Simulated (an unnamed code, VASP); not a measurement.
Two plane-wave programs on PtSe2

Contents of INCAR:

```
  PREC = Accurate
  ENCUT = 600
  EDIFF = 1E-6
  ISMEAR = -1
  SIGMA = 0.05
  LREAL = F
  LASPH = T
  NELM = 60
  ALGO = Normal
  ISIF = 3
  LWAVE = F
  LCHARG = F
  GGA = PE
  IBRION = 2
  NSW = 100
  EDIFFG = -0.005
```

Contents of KPOINTS:

```
Automatic mesh
0
Gamma
  10 10 10
```

Contents of POSCAR:

```
PtSe2
1.0
    0.0000000000      2.8899693431      2.8899693431
    2.8899693431      0.0000000000      2.8899693431
    2.8899693431      2.8899693431      0.0000000000
Pt Se
1 2
Direct
    0.0000000000      0.0000000000      0.0000000000
    0.2500000000      0.2500000000      0.2500000000
    0.7500000000      0.7500000000      0.7500000000
```

Input for the unnamed code:

```yaml
crystal:
  lattice:
    - [0.0, 2.8899693431, 2.8899693431]
    - [2.8899693431, 0.0, 2.8899693431]
    - [2.8899693431, 2.8899693431, 0.0]
  atoms:
    - { symbol: Pt, position: [0.0, 0.0, 0.0] }
    - { symbol: Se, position: [0.25, 0.25, 0.25] }
    - { symbol: Se, position: [0.75, 0.75, 0.75] }
kpoints:
  mp_grid: { grid: [10, 10, 10] }
scf:
  occupations: { method: fermi_dirac, width: 0.05 }
hamiltonian:
  xc: pbe
  pseudopotentials: { kind: paw }
output:
  forces: true
  stress: true
  write_density: true
  write_potential: true
  elf: true
  volumetric_format: npy
relax:
  f_tol: 0.005
  max_steps: 80
  cell: {}
```

Alike in both runs: task relaxation of cell and atoms; functional PBE; k mesh 10 × 10 × 10; occupations fermi-dirac, width 0.05 eV; no spin polarisation.

|  | VASP | unnamed code |
| --- | --- | --- |
| version | VASP 6.6.1 | unnamed code |
| potentials or method | VASP PAW PBE potentials, release 64 (Pt, Se) | PAW with the unnamed code's default frozen-core files, scalar-relativistic |
| plane-wave cutoff (eV) | 600 | 420 |
| valence electrons in the cell | 22 | 50 |

|  | VASP | unnamed code | unnamed code less VASP |
| --- | --- | --- | --- |
| relaxed volume (Å³/atom) | 20.73 | 20.74 | +0.017 |
| relaxed cell length with the largest relative difference (Å) | 4.447 | 4.448 | +0.0012 |

VASP's potentials hold 22 valence electrons a cell and the unnamed code's 50, so a difference there can come from the potentials and not from the codes.

Neither program's run includes spin-orbit coupling. Noted on VASP's run: the volume moved by over 15 %.

Time and hardware:

|  | unnamed code | VASP |
| --- | --- | --- |
| wall time | 27 s | not given |
| run on | 1 thread | 1 core |
| processor | Arm Neoverse V2 | Intel Xeon Platinum 8375C (Ice Lake) |
| launch command | `dft run input.yaml --threads 1 --pin off --max-ram 4096MiB --backend cpu --events-out ev --progress --plain --runs-dir out` | `mpirun -np 1 vasp_std > vasp.out` |

Each time is that of a single run on a host shared with other jobs, which can slow it. The unnamed code's time covers its whole relaxation, of 8 steps. The unnamed code was a development build.
